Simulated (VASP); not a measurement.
System: Si2HF, a slab with vacuum.

```xyz
4
Lattice="3.8933 0.0000 0.0000 -1.9467 3.3717 0.0000 0.0000 0.0000 31.0516" Properties=species:S:1:pos:R:3 pbc="T T T"
Si    0.0000    2.2478   10.3579
Si    1.9467    1.1239    9.6473
H     0.0000    2.2478   11.8520
F     1.9467    1.1239    8.0429
```

Base run:

| Quantity | Value |
| --- | --- |
| Program | VASP 6.6.1 |
| Functional | PBEsol |
| Potentials or basis | VASP PAW PBE potentials, release 64 (Si, H, F) |
| Cutoff | 520 eV |
| k mesh | 6 × 6 × 1, shifted |
| Occupations | gaussian, width 0.01 eV |
| Spin | no spin polarisation |

Its results: band gap on the k mesh 1.57 eV; largest force 0.540 eV/Å.

The run is repeated on the same cell with these changes: k mesh from 6 × 6 × 1, shifted to 2 × 2 × 1, through Γ. What comes out?

Band gap on the k mesh 1.48 eV; largest force 0.910 eV/Å.

Caveats: some runs use coarse meshes; the PAW data sets were made with another functional, which shifts forces and pressure a little.

A k mesh can miss the band edges.

Timing: of two timed runs behind this (PBEsol single point; inputs of 4 atoms), the shorter took 66 s of wall time and the longer 2.1 min, on one MPI rank of Intel Xeon 8481C. Launch command: `mpirun -np 1 vasp_std > vasp.out`. The hosts were shared with other jobs, which can slow a run.
